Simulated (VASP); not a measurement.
# MgH2 (P-3m1) in VASP: single point with HSE06

Aim: the single point of MgH2 with HSE06.

All numbers are computed with VASP 6.6.1; they aren't measurements. Logs are shortened: lines on timing, memory, paths and dates and some standing lists are left out, and cuts for length are marked.

### 1 The cell of the first run

Symmetry: P-3m1, No. 164, trigonal system. Conventional cell: a = 3.019 Å, b = 3.019 Å, c = 5.240 Å, α = 90.00°, β = 90.00°, γ = 120.00°. Mg (site symmetry -3m) has 6 H at 1.98 Å within 2.6 Å. Within 2.6 Å of H (site symmetry 3m) lie 3 Mg at 1.98 Å and 3 H at 2.55 Å.

### 2 Single point, HSE06

Contents of POSCAR:

```
MgH2
1.0
    3.0188382293      0.0000000000      0.0000000000
   -1.5094191146      2.6143905965      0.0000000000
    0.0000000000      0.0000000000      5.2396104778
Mg H
1 2
Direct
    0.0000000000      0.0000000000      0.0000000000
    0.3333333333      0.6666666667      0.1778257850
    0.6666666667      0.3333333333      0.8221742150
```

Contents of INCAR.step1:

```
ALGO = Normal
EDIFF = 1E-5
ENCUT = 520
GGA = PE
ISIF = 2
ISMEAR = 0
LASPH = True
LCHARG = False
LREAL = False
LWAVE = True
NBANDS = 9
NELM = 80
PREC = Accurate
SIGMA = 0.02
```

Contents of INCAR.step2:

```
ALGO = Normal
EDIFF = 1E-6
ENCUT = 520
GGA = PE
HFSCREEN = 0.2079
ISIF = 2
ISMEAR = 0
ISTART = 1
LASPH = True
LCHARG = False
LHFCALC = True
LREAL = False
LWAVE = False
NBANDS = 9
NELM = 80
PREC = Accurate
PRECFOCK = Normal
SIGMA = 0.02
```

Contents of KPOINTS:

```
k-points
0
Gamma
  6 6 4
```

Potentials or basis: VASP PAW PBE potentials, release 64 (Mg, H).

Run with:

```bash
$ cat potpaw_PBE.64/Mg/POTCAR potpaw_PBE.64/H/POTCAR > POTCAR
$ cp INCAR.step1 INCAR
$ mpirun -np 1 vasp_std > vasp.out
$ cp INCAR.step2 INCAR
$ mpirun -np 1 vasp_std > vasp.out
```

OUTCAR:

```text
EDIFF = 1E-6
   ENCUT = 520
   GGA = PE
   HFSCREEN = 0.2079
   ISIF = 2
   ISMEAR = 0
   ISTART = 1
   LASPH = True
   LHFCALC = True
   LREAL = False
   NELM = 80
   PREC = Accurate
   PRECFOCK = Normal

 ion  position               nearest neighbor table
   1  0.000  0.000  0.000-   2 1.98   3 1.98   2 1.98   3 1.98   3 1.98   2 1.98
   2  0.333  0.667  0.178-   1 1.98   1 1.98   1 1.98
   3  0.667  0.333  0.822-   1 1.98   1 1.98   1 1.98

  LATTYP: Found a hexagonal cell.
 ALAT       =     3.0188382293
 C/A-ratio  =     1.7356380435

  Lattice vectors:

 A1 = (   3.0188382293,   0.0000000000,   0.0000000000)
 A2 = (  -1.5094191146,   2.6143905965,   0.0000000000)
 A3 = (   0.0000000000,   0.0000000000,   5.2396104778)

Analysis of symmetry for initial positions (statically):
=====================================================================
 Subroutine PRICEL returns:
 Original cell was already a primitive cell.

 Routine SETGRP: Setting up the symmetry group for a
 hexagonal supercell.

 Subroutine GETGRP returns: Found 12 space group operations
 (whereof 12 operations were pure point group operations)
 out of a pool of 24 trial point group operations.

The static configuration has the point symmetry D_3d.

Analysis of symmetry for dynamics (positions and initial velocities):
=====================================================================
 Subroutine PRICEL returns:
 Original cell was already a primitive cell.

 Routine SETGRP: Setting up the symmetry group for a
 hexagonal supercell.

 Subroutine GETGRP returns: Found 12 space group operations
 (whereof 12 operations were pure point group operations)
 out of a pool of 24 trial point group operations.

The dynamic configuration has the point symmetry D_3d.

 Subroutine INISYM returns: Found 12 space group operations
 (whereof 12 operations are pure point group operations),
 and found     1 'primitive' translations

----------------------------------------------------------------------------------------

                                     Primitive cell

  volume of cell :      41.3532

  direct lattice vectors                    reciprocal lattice vectors
     3.018838229  0.000000000  0.000000000     0.331253258  0.191249158  0.000000000
    -1.509419115  2.614390596  0.000000000     0.000000000  0.382498316  0.000000000
     0.000000000  0.000000000  5.239610478     0.000000000  0.000000000  0.190853882

  length of vectors
     3.018838229  3.018838229  5.239610478     0.382498316  0.382498316  0.190853882

  position of ions in fractional coordinates (direct lattice)
     0.000000000  0.000000000  0.000000000
     0.333333333  0.666666667  0.177825785
     0.666666667  0.333333333  0.822174215

  ion indices of the primitive-cell ions
   primitive index   ion index
                 1           1
                 2           2
                 3           3

----------------------------------------------------------------------------------------

 KPOINTS: k-points

Automatic generation of k-mesh.
 Grid dimensions read from file:
 generate k-points for:    6    6    4

 Generating k-lattice:

  Cartesian coordinates                     Fractional coordinates (reciprocal lattice)
     0.055208876  0.031874860  0.000000000     0.166666667 -0.000000000  0.000000000
     0.000000000  0.063749719  0.000000000     0.000000000  0.166666667  0.000000000
     0.000000000  0.000000000  0.047713471     0.000000000  0.000000000  0.250000000

  Length of vectors
     0.063749719  0.063749719  0.047713471

  Shift w.r.t. Gamma in fractional coordinates (k-lattice)
     0.000000000  0.000000000  0.000000000

 Subroutine IBZKPT returns following result:
 ===========================================

 Found     24 irreducible k-points:

 Following reciprocal coordinates:
            Coordinates               Weight
  0.000000  0.000000  0.000000      1.000000
  0.166667  0.000000  0.000000      6.000000
  0.333333  0.000000  0.000000      6.000000
  0.500000  0.000000  0.000000      3.000000
  0.166667  0.166667  0.000000      6.000000
  0.333333  0.166667  0.000000     12.000000
[... 16 lines left out ...]
  0.333333  0.166667  0.500000     12.000000
  0.333333  0.333333  0.500000      2.000000
   k-points           NKPTS =     24   k-points in BZ     NKDIM =    144   number of bands    NBANDS=      9
   number of dos      NEDOS =    301   number of ions     NIONS =      3
   total plane-waves  NPLWV =  23040
   dimension x,y,z NGX =    24 NGY =   24 NGZ =   40
   dimension x,y,z NGXF=    48 NGYF=   48 NGZF=   80
   ions per type =               1   2
   NGX,Y,Z   is equivalent  to a cutoff of  13.22, 13.22, 12.69 a.u.
   NGXF,Y,Z  is equivalent  to a cutoff of  26.43, 26.43, 25.38 a.u.
 SYSTEM =  unknown system
   PREC   = accura    normal or accurate (medium, high low for compatibility)
   ISTART =      1    job   : 0-new  1-cont  2-samecut
   ICHARG =      0    charge: 1-file 2-atom 10-const
   ISPIN  =      1    spin polarized calculation?
   LNONCOLLINEAR =      F non collinear calculations
   LSORBIT =      F    spin-orbit coupling
   LASPH  =      T    aspherical Exc in radial PAW
   ENCUT  =  520.0 eV  38.22 Ry    6.18 a.u.   5.61  5.61  9.74*2*pi/ulx,y,z
   NELM   =     80;   NELMIN=  2; NELMDL=  0     # of ELM steps
   EDIFF  = 0.1E-05   stopping-criterion for ELM
   LREAL  =      F    real-space projection
   EDIFFG = 0.1E-04   stopping-criterion for IOM
   NSW    =      0    number of steps for IOM
   IBRION =     -1    ionic relax: 0-MD 1-quasi-New 2-CG
   NFREE  =      0    steps in history (QN), initial steepest desc. (CG)
   ISIF   =      2    stress and relaxation
   ISYM   =      3    0-nonsym 1-usesym 2-fastsym
   POTIM  = 0.5000    time-step for ionic-motion
   TEBEG  =    0.0;   TEEND  =   0.0 temperature during run
   PSTRESS=    0.0 pullay stress
   NELECT =       4.0000    total number of electrons
   NUPDOWN=      -1.0000    fix difference up-down
   EMIN   =  10.00;   EMAX   =-10.00  energy-range for DOS
   EFERMI =   0.00;   METHOD = LEGACY
   ISMEAR =     0;   SIGMA  =   0.02  broadening in eV -4-tet -1-fermi 0-gaus
   EFERMI_NEDOS =   21; number of points for ismear=-14 and -15
   IALGO  =     38    algorithm
   IMIX   =      1    mixing-type and parameters
     AMIX     =   0.40;   BMIX     =  1.00
     AMIX_MAG =   1.60;   BMIX_MAG =  1.00
  volume/ion in A,a.u.               =      13.78        93.02
  Fermi-wavevector in a.u.,A,eV,Ry     =   0.751493  1.420116  7.683782  0.564742
  Thomas-Fermi vector in A             =   1.848487
   LORBIT       =      0    0 simple, 1 ext, 2 COOP (PROOUT), +10 PAW based schemes
   GGA     = PE    functional components
   LHFCALC =     T    Hartree Fock is set to
   PRECFOCK=normal    Normal, Fast or Accurate (Low or Medium for compatibility)
   ENCUT4O =  -1.0   cutoff for four orbital integrals eV
   NKREDX  =     1    reduce k-point grid by
   NKREDY  =     1    reduce k-point grid by
   NKREDZ  =     1    reduce k-point grid by
   AEXX    =    0.2500 exact exchange contribution
   HFSCREEN=    0.2079 screening length (either q_TF or 0.3 A-1)
   HFSCREENC=   0.2079 screening length for correlation (either q_TF or 0.3 A-1)
   ENCUTFOCK=  -1.0 apply spherical cutoff to Coloumb kernel
   IVDW    =     0    specifies the selected vdW correction
   LEPSILON=     F    determine dielectric tensor
   LRPA    =     F    only Hartree local field effects (RPA)
 non-spin polarized calculation
 Gauss-broadening in eV      SIGMA  =   0.02
  energy-cutoff  :      520.00
  volume of cell :       41.35
 maximum number of plane-waves:      1136
 NGX is ok and might be reduce to    24

 number of electron       4.0000000 magnetization

 Free energy of the ion-electron system (eV)
  ---------------------------------------------------
  ext. energy  EPLUGINS =         0.00000000
  ---------------------------------------------------
  free energy    TOTEN  =        -9.82210693 eV

  energy without entropy =       -9.82210693  energy(sigma->0) =       -9.82210693

 E-fermi :  -3.0851     XC(G=0):  -5.8826

 val. band max:       -3.2201932450   @ k =   0.3333   0.0000   0.0000
 cond. band min:       2.6155428658   @ k =   0.5000   0.0000   0.5000
 fundamental gap:      5.8357361109
 Fermi energy:        -3.0851428498

 k-point     1 :       0.0000    0.0000    0.0000
  band No.  band energies     occupation
      1      -9.3163      2.00000
      2      -4.2375      2.00000
      3       3.0943      0.00000
      4      10.7884      0.00000
      5      12.9626      0.00000
      6      13.5796      0.00000
      7      13.5796      0.00000
      8      16.0252      0.00000
      9      16.0252      0.00000

 k-point     2 :       0.1667    0.0000    0.0000
  band No.  band energies     occupation
      1      -8.7131      2.00000
      2      -3.8566      2.00000
      3       3.6960      0.00000
      4       7.4629      0.00000
      5      10.5567      0.00000
      6      12.0567      0.00000
      7      13.6711      0.00000
      8      15.5124      0.00000
      9      16.9849      0.00000

 k-point     3 :       0.3333    0.0000    0.0000
  band No.  band energies     occupation
      1      -7.0265      2.00000
      2      -3.2202      2.00000
      3       3.7635      0.00000
      4       5.6028      0.00000
      5       7.0638      0.00000
      6      10.6469      0.00000
      7      11.3579      0.00000
      8      13.5012      0.00000
      9      14.3189      0.00000
[... 229 lines left out ...]
 k-point    23 :       0.3333    0.1667    0.5000
  band No.  band energies     occupation
      1      -5.4841      2.00000
      2      -3.4319      2.00000
      3       3.0137      0.00000
      4       4.7284      0.00000
      5       6.6316      0.00000
      6       8.8806      0.00000
      7      11.8492      0.00000
      8      12.5945      0.00000
      9      14.8919      0.00000

 k-point    24 :       0.3333    0.3333    0.5000
  band No.  band energies     occupation
      1      -4.0255      2.00000
      2      -4.0255      2.00000
      3       3.8611      0.00000
      4       4.6887      0.00000
      5       4.6887      0.00000
      6       6.1167      0.00000
      7      14.1326      0.00000
      8      14.1326      0.00000
      9      15.2056      0.00000

------------------------ aborting loop because EDIFF is reached ----------------------------------------

  FORCE on cell =-STRESS in cart. coord.  units (eV):
  Direction    XX          YY          ZZ          XY          YZ          ZX
  --------------------------------------------------------------------------------------
  -------------------------------------------------------------------------------------
  Total       -0.2659883     -0.2659883     -0.0997220     -0.0000000      0.0000000     -0.0000000
  in kB      -10.3053756    -10.3053756     -3.8636005     -0.0000000      0.0000000     -0.0000000
  external PRESSURE =      -8.1581172 kB  Pullay stress =       0.0000000 kB

 VOLUME and BASIS-vectors are now :
 -----------------------------------------------------------------------------
  energy-cutoff  :      520.00
  volume of cell :       41.35
      direct lattice vectors                 reciprocal lattice vectors
     3.018838229  0.000000000  0.000000000     0.331253258  0.191249158  0.000000000
    -1.509419115  2.614390596  0.000000000     0.000000000  0.382498316  0.000000000
     0.000000000  0.000000000  5.239610478     0.000000000  0.000000000  0.190853882

 POSITION                                       TOTAL-FORCE (eV/Angst)
 -----------------------------------------------------------------------------------
      0.00000      0.00000      0.00000        -0.000000      0.000000      0.000000
     -0.00000      1.74293      0.93174        -0.000000      0.000000     -0.038718
      1.50942      0.87146      4.30787         0.000000     -0.000000      0.038718
 -----------------------------------------------------------------------------------
    total drift:                               -0.000629     -0.000844      0.000074

  FREE ENERGIE OF THE ION-ELECTRON SYSTEM (eV)
  ---------------------------------------------------
  free  energy   TOTEN  =        -9.8221069337 eV

  energy  without entropy=       -9.8221069337  energy(sigma->0) =       -9.82210693
```

Run time: 2.6 min. Hardware: 1 thread of Intel Xeon 8481C, shared host; peak memory 0.27 GiB.

Results:

```yaml
Free_energy: -9.8221 eV
Pressure: -0.8 GPa
Largest_force: 0.039 eV/Å
Band_gap_on_the_k_mesh: 5.84 eV (least direct gap 6.37 eV)
```

Forces on the atoms (eV/Å):
```
Mg   0.000  0.000  0.000
H    0.000  0.000 -0.039
H    0.000  0.000  0.039
```

Stress tensor (GPa, compression positive):
```
-1.03  0.00  0.00
 0.00 -1.03  0.00
 0.00  0.00 -0.39
```

Levels at points of the mesh, in eV from the valence-band top:
| k point | band 1 | band 2 | band 3 | band 4 | band 5 | band 6 | band 7 |
| --- | --- | --- | --- | --- | --- | --- | --- |
| (0.00, 0.00, 0.00) | -6.10 | -1.02 | 6.31 | 14.01 | 16.18 | 16.80 | 16.80 |
| (0.50, 0.00, 0.00) | -2.09 | -0.52 | 6.16 | 8.19 | 11.53 | 11.71 | 13.38 |
| (0.00, 0.00, 0.50) | -5.91 | -1.76 | 9.41 | 10.97 | 15.88 | 16.70 | 16.89 |
| (0.50, 0.00, 0.50) | -1.98 | -0.54 | 5.84 | 6.97 | 12.78 | 13.57 | 14.76 |

Caveat: the PAW data sets were made with another functional, which shifts forces and pressure a little. A k mesh can miss the band edges.
